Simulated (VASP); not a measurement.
# RaCl2 (Fm-3m) in VASP: further runs

Runs on RaCl2. Level: PBEsol. Tasks: single point.

Everything below comes from runs of VASP 6.6.1. Logs are shortened: lines on timing, memory, paths and dates and some standing lists are left out, and cuts for length are marked.

**1. The cell of the first run**

The structure is cubic, space group Fm-3m (No. 225). The conventional cell has a = 7.640 Å, b = 7.640 Å, c = 7.640 Å, α = 90.00°, β = 90.00°, γ = 90.00°. Ra (site symmetry m-3m) has 8 Cl at 3.31 Å within 4.4 Å. Within 4.4 Å of Cl (site symmetry -43m) lie 4 Ra at 3.31 Å and 6 Cl at 3.82 Å.

**2. Single point, PBEsol (37.16 Å³/atom)**

The input, INCAR:

```
SYSTEM = RaCl2
PREC = Accurate ; ENCUT = 500
EDIFF = 1E-6 ; ISMEAR = 0
SIGMA = 0.05 ; LREAL = .False.
LASPH = .True. ; NELM = 120
ALGO = Normal ; ISIF = 2
LWAVE = .False. ; LCHARG = .False.
GGA = PS ; NBANDS = 19
GGA_COMPAT = .False.
```

The input, KPOINTS:

```
regular mesh
0
Gamma
  4 4 4
  0 0 0
```

The input, POSCAR:

```
RaCl2
1.0
    0.0000000000      3.8200371249      3.8200371249
    3.8200371249      0.0000000000      3.8200371249
    3.8200371249      3.8200371249      0.0000000000
Ra Cl
1 2
Direct
    0.0000000000      0.0000000000      0.0000000000
    0.2500000000      0.2500000000      0.2500000000
    0.7500000000      0.7500000000      0.7500000000
```

Potentials or basis: VASP PAW PBE potentials, release 64 (Ra_sv, Cl).

The run is started by

```
cat potpaw_PBE.64/Ra_sv/POTCAR potpaw_PBE.64/Cl/POTCAR > POTCAR
mpirun -np 1 vasp_std > vasp.out
```

OUTCAR:

```text
SYSTEM = RaCl2
   PREC = Accurate
   ENCUT = 500
   EDIFF = 1E-6
   ISMEAR = 0
   LREAL = .False.
   LASPH = .True.
   NELM = 120
   ISIF = 2
   GGA = PS

 ion  position               nearest neighbor table
   1  0.000  0.000  0.000-
   2  0.250  0.250  0.250-
   3  0.750  0.750  0.750-

  LATTYP: Found a face centered cubic cell.
 ALAT       =     7.6400742498

  Lattice vectors:

 A1 = (   0.0000000000,   3.8200371249,   3.8200371249)
 A2 = (   3.8200371249,   0.0000000000,   3.8200371249)
 A3 = (   3.8200371249,   3.8200371249,   0.0000000000)

Analysis of symmetry for initial positions (statically):
=====================================================================
 Subroutine PRICEL returns:
 Original cell was already a primitive cell.

 Routine SETGRP: Setting up the symmetry group for a
 face centered cubic supercell.

 Subroutine GETGRP returns: Found 48 space group operations
 (whereof 48 operations were pure point group operations)
 out of a pool of 48 trial point group operations.

The static configuration has the point symmetry O_h .

Analysis of symmetry for dynamics (positions and initial velocities):
=====================================================================
 Subroutine PRICEL returns:
 Original cell was already a primitive cell.

 Routine SETGRP: Setting up the symmetry group for a
 face centered cubic supercell.

 Subroutine GETGRP returns: Found 48 space group operations
 (whereof 48 operations were pure point group operations)
 out of a pool of 48 trial point group operations.

The dynamic configuration has the point symmetry O_h .

 Subroutine INISYM returns: Found 48 space group operations
 (whereof 48 operations are pure point group operations),
 and found     1 'primitive' translations

----------------------------------------------------------------------------------------

                                     Primitive cell

  volume of cell :     111.4892

  direct lattice vectors                    reciprocal lattice vectors
     0.000000000  3.820037125  3.820037125    -0.130888780  0.130888780  0.130888780
     3.820037125  0.000000000  3.820037125     0.130888780 -0.130888780  0.130888780
     3.820037125  3.820037125  0.000000000     0.130888780  0.130888780 -0.130888780

  length of vectors
     5.402348311  5.402348311  5.402348311     0.226706018  0.226706018  0.226706018

  position of ions in fractional coordinates (direct lattice)
     0.000000000  0.000000000  0.000000000
     0.250000000  0.250000000  0.250000000
     0.750000000  0.750000000  0.750000000

  ion indices of the primitive-cell ions
   primitive index   ion index
                 1           1
                 2           2
                 3           3

----------------------------------------------------------------------------------------

 KPOINTS: regular mesh

Automatic generation of k-mesh.
 Grid dimensions read from file:
 generate k-points for:    4    4    4

 Generating k-lattice:

  Cartesian coordinates                     Fractional coordinates (reciprocal lattice)
    -0.032722195  0.032722195  0.032722195     0.250000000  0.000000000  0.000000000
     0.032722195 -0.032722195  0.032722195     0.000000000  0.250000000  0.000000000
     0.032722195  0.032722195 -0.032722195     0.000000000  0.000000000  0.250000000

  Length of vectors
     0.056676504  0.056676504  0.056676504

  Shift w.r.t. Gamma in fractional coordinates (k-lattice)
     0.000000000  0.000000000  0.000000000

 Subroutine IBZKPT returns following result:
 ===========================================

 Found      8 irreducible k-points:

 Following reciprocal coordinates:
            Coordinates               Weight
  0.000000  0.000000  0.000000      1.000000
  0.250000  0.000000  0.000000      8.000000
  0.500000  0.000000  0.000000      4.000000
  0.250000  0.250000  0.000000      6.000000
  0.500000  0.250000  0.000000     24.000000
 -0.250000  0.250000  0.000000     12.000000
  0.500000  0.500000  0.000000      3.000000
 -0.250000  0.500000  0.250000      6.000000
   k-points           NKPTS =      8   k-points in BZ     NKDIM =      8   number of bands    NBANDS=     19
   number of dos      NEDOS =    301   number of ions     NIONS =      3
   total plane-waves  NPLWV =  64000
   dimension x,y,z NGX =    40 NGY =   40 NGZ =   40
   dimension x,y,z NGXF=    80 NGYF=   80 NGZF=   80
   ions per type =               1   2
   NGX,Y,Z   is equivalent  to a cutoff of  12.31, 12.31, 12.31 a.u.
   NGXF,Y,Z  is equivalent  to a cutoff of  24.62, 24.62, 24.62 a.u.
 SYSTEM =  RaCl2
   PREC   = accura    normal or accurate (medium, high low for compatibility)
   ISTART =      0    job   : 0-new  1-cont  2-samecut
   ICHARG =      2    charge: 1-file 2-atom 10-const
   ISPIN  =      1    spin polarized calculation?
   LNONCOLLINEAR =      F non collinear calculations
   LSORBIT =      F    spin-orbit coupling
   LASPH  =      T    aspherical Exc in radial PAW
   ENCUT  =  500.0 eV  36.75 Ry    6.06 a.u.   9.85  9.85  9.85*2*pi/ulx,y,z
   NELM   =    120;   NELMIN=  2; NELMDL= -5     # of ELM steps
   EDIFF  = 0.1E-05   stopping-criterion for ELM
   LREAL  =      F    real-space projection
   EDIFFG = 0.1E-04   stopping-criterion for IOM
   NSW    =      0    number of steps for IOM
   IBRION =     -1    ionic relax: 0-MD 1-quasi-New 2-CG
   NFREE  =      0    steps in history (QN), initial steepest desc. (CG)
   ISIF   =      2    stress and relaxation
   ISYM   =      2    0-nonsym 1-usesym 2-fastsym
   POTIM  = 0.5000    time-step for ionic-motion
   TEBEG  =    0.0;   TEEND  =   0.0 temperature during run
   PSTRESS=    0.0 pullay stress
   NELECT =      24.0000    total number of electrons
   NUPDOWN=      -1.0000    fix difference up-down
   EMIN   =  10.00;   EMAX   =-10.00  energy-range for DOS
[... 5 lines left out ...]
     AMIX     =   0.40;   BMIX     =  1.00
     AMIX_MAG =   1.60;   BMIX_MAG =  1.00
  volume/ion in A,a.u.               =      37.16       250.79
  Fermi-wavevector in a.u.,A,eV,Ry     =   0.981148  1.854100 13.097656  0.962651
  Thomas-Fermi vector in A             =   2.112132
   LORBIT       =      0    0 simple, 1 ext, 2 COOP (PROOUT), +10 PAW based schemes
   GGA     = PS    functional components
   LHFCALC =     F    Hartree Fock is set to
   AEXX    =    0.0000 exact exchange contribution
   IVDW    =     0    specifies the selected vdW correction
   LEPSILON=     F    determine dielectric tensor
   LRPA    =     F    only Hartree local field effects (RPA)
 non-spin polarized calculation
 Gauss-broadening in eV      SIGMA  =   0.05
  energy-cutoff  :      500.00
  volume of cell :      111.49
 maximum number of plane-waves:      2874
   NGX = 19   NGY = 19   NGZ = 19

 number of electron      24.0000001 magnetization

 Free energy of the ion-electron system (eV)
  ---------------------------------------------------
  ext. energy  EPLUGINS =         0.00000000
  ---------------------------------------------------
  free energy    TOTEN  =       -13.06331830 eV

  energy without entropy =      -13.06331830  energy(sigma->0) =      -13.06331830

 E-fermi :  -0.3105     XC(G=0):  -7.8764

 val. band max:       -0.5411579801   @ k =   0.5000   0.5000   0.0000
 cond. band min:       4.3229449451   @ k =   0.0000   0.0000   0.0000
 fundamental gap:      4.8641029252
 Fermi energy:        -0.3104917282

 k-point     1 :       0.0000    0.0000    0.0000
  band No.  band energies     occupation
      1     -27.4369      2.00000
      2     -13.0248      2.00000
      3     -12.6279      2.00000
      4      -9.1391      2.00000
      5      -9.1391      2.00000
      6      -9.1391      2.00000
[... 11 lines left out ...]
     18       8.9600      0.00000
     19       8.9603      0.00000

 k-point     2 :       0.2500    0.0000    0.0000
  band No.  band energies     occupation
      1     -27.4346      2.00000
      2     -13.0347      2.00000
      3     -12.7047      2.00000
      4      -9.1617      2.00000
      5      -9.1617      2.00000
      6      -9.0437      2.00000
[... 11 lines left out ...]
     18       8.3667      0.00000
     19       8.5213      0.00000

 k-point     3 :       0.5000    0.0000    0.0000
  band No.  band energies     occupation
      1     -27.4323      2.00000
      2     -12.9880      2.00000
      3     -12.8427      2.00000
      4      -9.1839      2.00000
      5      -9.1839      2.00000
      6      -8.9310      2.00000
[... 11 lines left out ...]
     18       8.1636      0.00000
     19       8.1636      0.00000

 k-point     4 :       0.2500    0.2500    0.0000
  band No.  band energies     occupation
      1     -27.4338      2.00000
      2     -13.0575      2.00000
      3     -12.7045      2.00000
      4      -9.1935      2.00000
      5      -9.1935      2.00000
      6      -8.9699      2.00000
[... 11 lines left out ...]
     18       7.9776      0.00000
     19       8.6434      0.00000

 k-point     5 :       0.5000    0.2500    0.0000
  band No.  band energies     occupation
      1     -27.4315      2.00000
      2     -13.0162      2.00000
      3     -12.8379      2.00000
      4      -9.2155      2.00000
      5      -9.1454      2.00000
      6      -8.9262      2.00000
[... 11 lines left out ...]
     18       8.0541      0.00000
     19       8.9185      0.00000

 k-point     6 :      -0.2500    0.2500    0.0000
  band No.  band energies     occupation
      1     -27.4323      2.00000
      2     -13.0015      2.00000
      3     -12.8282      2.00000
      4      -9.1843      2.00000
      5      -9.0933      2.00000
      6      -9.0265      2.00000
[... 11 lines left out ...]
     18       8.2006      0.00000
     19       9.0946      0.00000

 k-point     7 :       0.5000    0.5000    0.0000
  band No.  band energies     occupation
      1     -27.4308      2.00000
      2     -13.0883      2.00000
      3     -12.7783      2.00000
      4      -9.2465      2.00000
      5      -9.2465      2.00000
      6      -8.7890      2.00000
[... 11 lines left out ...]
     18       8.1178      0.00000
     19       8.3610      0.00000

 k-point     8 :      -0.2500    0.5000    0.2500
  band No.  band energies     occupation
      1     -27.4307      2.00000
      2     -12.9423      2.00000
      3     -12.9423      2.00000
      4      -9.2484      2.00000
      5      -9.0074      2.00000
      6      -9.0074      2.00000
[... 11 lines left out ...]
     18       8.4630      0.00000
     19       9.2804      0.00000

------------------------ aborting loop because EDIFF is reached ----------------------------------------

  FORCE on cell =-STRESS in cart. coord.  units (eV):
  Direction    XX          YY          ZZ          XY          YZ          ZX
  --------------------------------------------------------------------------------------
  -------------------------------------------------------------------------------------
  Total       -1.6081160     -1.6081160     -1.6081160     -0.0000000     -0.0000000      0.0000000
  in kB      -23.1097473    -23.1097473    -23.1097473     -0.0000000     -0.0000000      0.0000000
  external PRESSURE =     -23.1097473 kB  Pullay stress =       0.0000000 kB

 VOLUME and BASIS-vectors are now :
 -----------------------------------------------------------------------------
  energy-cutoff  :      500.00
  volume of cell :      111.49
      direct lattice vectors                 reciprocal lattice vectors
     0.000000000  3.820037125  3.820037125    -0.130888780  0.130888780  0.130888780
     3.820037125  0.000000000  3.820037125     0.130888780 -0.130888780  0.130888780
     3.820037125  3.820037125  0.000000000     0.130888780  0.130888780 -0.130888780

 POSITION                                       TOTAL-FORCE (eV/Angst)
 -----------------------------------------------------------------------------------
      0.00000      0.00000      0.00000        -0.000000      0.000000     -0.000000
      1.91002      1.91002      1.91002        -0.000000     -0.000000     -0.000000
      5.73006      5.73006      5.73006         0.000000      0.000000      0.000000
 -----------------------------------------------------------------------------------
    total drift:                               -0.000000     -0.000000      0.000000

  FREE ENERGIE OF THE ION-ELECTRON SYSTEM (eV)
  ---------------------------------------------------
  free  energy   TOTEN  =       -13.0633183003 eV

  energy  without entropy=      -13.0633183003  energy(sigma->0) =      -13.06331830
```

It took 54 s on 1 thread of Intel Xeon 8259CL, shared host; peak memory 0.24 GiB.

Results:

* Free energy: -13.0633 eV
* Pressure: -2.3 GPa
* Band gap on the k mesh: 4.86 eV (least direct gap 4.94 eV)

Caveat: the PAW data sets were made with another functional, which shifts forces and pressure a little; spin-orbit coupling is left out, which moves the levels of the heavy elements.

**3. Single point, PBEsol (39.12 Å³/atom)**

This run uses another cell than the first one, of 39.12 Å³/atom.

The input, INCAR:

```
ALGO = Normal ; EDIFF = 1E-6
ENCUT = 500 ; GGA = PS
GGA_COMPAT = False ; ISIF = 2
ISMEAR = 0 ; LASPH = True
LCHARG = True ; LELF = True
LREAL = False ; LVHAR = True
LWAVE = False ; NBANDS = 19
NELM = 120 ; PREC = Accurate
SIGMA = 0.05
```

The input, KPOINTS:

```
k-points
0
Gamma
  4 4 4
```

The input, POSCAR:

```
RaCl2
1.0
    0.0000000000      3.8859127796      3.8859127796
    3.8859127796      0.0000000000      3.8859127796
    3.8859127796      3.8859127796      0.0000000000
Ra Cl
1 2
Direct
    0.0000000000      0.0000000000      0.0000000000
    0.2500000000      0.2500000000      0.2500000000
    0.7500000000      0.7500000000      0.7500000000
```

Potentials or basis: VASP PAW PBE potentials, release 64 (Ra_sv, Cl).

The run is started by

```
cat potpaw_PBE.64/Ra_sv/POTCAR potpaw_PBE.64/Cl/POTCAR > POTCAR
mpirun -np 1 vasp_std > vasp.out
```

Run time: 54 s. Hardware: 1 thread of Intel Xeon 8259CL, shared host; peak memory 0.24 GiB.

The run converged. Its results:

```yaml
Free_energy: -12.9630 eV
Pressure: -3.2 GPa
Band_gap_on_the_k_mesh: 4.69 eV (least direct gap 4.77 eV)
```

Levels at points of the mesh, in eV from the valence-band top:
```csv
k point,band 8,band 9,band 10,band 11,band 12,band 13,band 14,band 15,band 16,band 17
"(0.00, 0.00, 0.00)",-1.30,-1.30,-0.08,-0.08,-0.08,4.69,6.31,6.31,9.13,9.13
"(0.50, 0.00, 0.00)",-0.92,-0.86,-0.59,-0.40,-0.40,6.81,6.81,6.96,7.25,8.09
"(0.50, 0.50, 0.00)",-0.80,-0.80,-0.21,-0.21,0.00,5.72,6.72,7.75,8.18,8.18
```

Caveat: the cell stands under tension; the PAW data sets were made with another functional, which shifts forces and pressure a little; spin-orbit coupling is left out, which moves the levels of the heavy elements.

**4. Single point, PBEsol (41.18 Å³/atom)**

This run uses another cell than the first one, of 41.18 Å³/atom.

The input, INCAR:

```
SYSTEM = RaCl2
ALGO = Normal
EDIFF = 1E-6
ENCUT = 500
GGA = PS
GGA_COMPAT = .FALSE.
ISIF = 2
ISMEAR = 0
LASPH = .TRUE.
LCHARG = .TRUE.
LELF = .TRUE.
LREAL = .FALSE.
LVHAR = .TRUE.
LWAVE = .FALSE.
NBANDS = 19
NELM = 120
PREC = Accurate
SIGMA = 0.05
```

The input, KPOINTS:

```
k-points
0
G
  4 4 4
  0 0 0
```

The input, POSCAR:

```
RaCl2
1.0
    0.0000000000      3.9529244447      3.9529244447
    3.9529244447      0.0000000000      3.9529244447
    3.9529244447      3.9529244447      0.0000000000
Ra Cl
1 2
Direct
    0.0000000000      0.0000000000      0.0000000000
    0.2500000000      0.2500000000      0.2500000000
    0.7500000000      0.7500000000      0.7500000000
```

The run is started by

```
cat potpaw_PBE.64/Ra_sv/POTCAR potpaw_PBE.64/Cl/POTCAR > POTCAR
mpirun -np 1 vasp_std > vasp.out
```

It took 69 s on 1 thread of Intel Xeon 8259CL, shared host; peak memory 0.25 GiB.

It converged, with:

| Quantity | Value |
| --- | --- |
| Free energy | -12.8278 eV |
| Pressure | -3.9 GPa |
| Band gap on the k mesh | 4.53 eV (least direct gap 4.61 eV) |

Levels at points of the mesh, in eV from the valence-band top:
| k point | band 8 | band 9 | band 10 | band 11 | band 12 | band 13 | band 14 | band 15 | band 16 | band 17 |
| --- | --- | --- | --- | --- | --- | --- | --- | --- | --- | --- |
| (0.00, 0.00, 0.00) | -1.19 | -1.19 | -0.08 | -0.08 | -0.08 | 4.53 | 6.26 | 6.26 | 8.78 | 8.78 |
| (0.50, 0.00, 0.00) | -0.84 | -0.81 | -0.56 | -0.39 | -0.39 | 6.70 | 6.70 | 6.70 | 7.17 | 7.81 |
| (0.50, 0.50, 0.00) | -0.78 | -0.78 | -0.19 | -0.19 | 0.00 | 5.68 | 6.56 | 7.56 | 7.96 | 7.96 |

Caveat: the cell stands under tension; the PAW data sets were made with another functional, which shifts forces and pressure a little; spin-orbit coupling is left out, which moves the levels of the heavy elements. A k mesh can miss the band edges.

**5. Summary**

| cell | gap on the mesh (eV) | pressure (GPa) |
| --- | --- | --- |
| a = 5.402 Å, angles 60.0°, 3 atoms | 4.86 | -2.3 |
| a = 5.496 Å, angles 60.0°, 3 atoms | 4.69 | -3.2 |
| a = 5.590 Å, angles 60.0°, 3 atoms | 4.53 | -3.9 |

Alike in all rows: task single point; level PBEsol; potentials or basis VASP PAW PBE potentials, release 64 (Ra_sv, Cl); no spin polarisation; k mesh 4 × 4 × 4; cutoff (eV) 500; smearing gaussian 0.05 eV.

Caveats: the PAW data sets were made with another functional, which shifts forces and pressure a little; spin-orbit coupling is left out, which moves the levels of the heavy elements; the cell stands under tension (at least some runs).

Total energies depend on the potentials used, so only differences within one code and one set of settings carry meaning.
